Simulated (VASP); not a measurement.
ZrFe5Co14:

```
Co Fe Zr
1.0
     6.04499   -0.05876   -0.22165
    -0.05876    6.48541   -0.02456
    -0.22165   -0.02456    6.07087
Co Fe Zr
14 5 1
Direct
  0.72195 0.08800 0.16628
  0.89656 0.54420 0.74288
  0.86301 0.85371 0.44351
  0.37637 0.27506 0.23128
  0.71313 0.42326 0.36559
  0.54433 0.45616 0.95239
  0.18837 0.78386 0.59715
  0.50791 0.74095 0.29514
  0.57350 0.77032 0.68324
  0.84626 0.70519 0.08600
  0.69201 0.14452 0.77614
  0.94244 0.91051 0.87785
  0.53596 0.05303 0.46582
  0.40020 0.39516 0.63879
  0.20350 0.93099 0.25718
  0.35456 0.07013 0.90228
  0.26345 0.64581 0.96659
  0.97689 0.30612 0.05634
  0.16739 0.52335 0.30745
  0.10567 0.18905 0.56380
```

Base run:

```yaml
Program: VASP 6.6.1
Functional: PBE
Potentials_or_basis: VASP PAW PBE potentials, release 64 (Co, Fe, Zr_sv)
Cutoff: 400 eV
k_mesh: 1 × 1 × 1, shifted
Occupations: fermi-dirac, width 0.162 eV
Spin: no spin polarisation
```

Its results: pressure -3.2 GPa; largest force 4.280 eV/Å.

Task: The run is repeated on the same cell with these changes: cutoff from 400 eV to 520 eV; further incar settings from LREAL = Auto; ALGO = Normal; EDIFF = 1e-06; NBANDS = 105; ISYM = -1 to LREAL = Auto; ALGO = Normal; EDIFF = 1e-06; NBANDS = 105; ISYM = 0. What comes out?

Result: Pressure -2.7 GPa; largest force 4.281 eV/Å.

Caveats: some runs use coarse meshes; the atoms stand as in a frame of molecular dynamics; the run has no spin polarisation.

Time and hardware: of two timed runs behind this (PBE single point; inputs of 20 atoms), the shorter took 1.7 min of wall time and the longer 3.9 min, on one MPI rank of AMD EPYC 7R43 (Zen 3) or Intel Xeon 6975P-C (Granite Rapids). Launch command: `mpirun -np 1 vasp_std > vasp.out`. The hosts were shared with other jobs, which can slow a run.
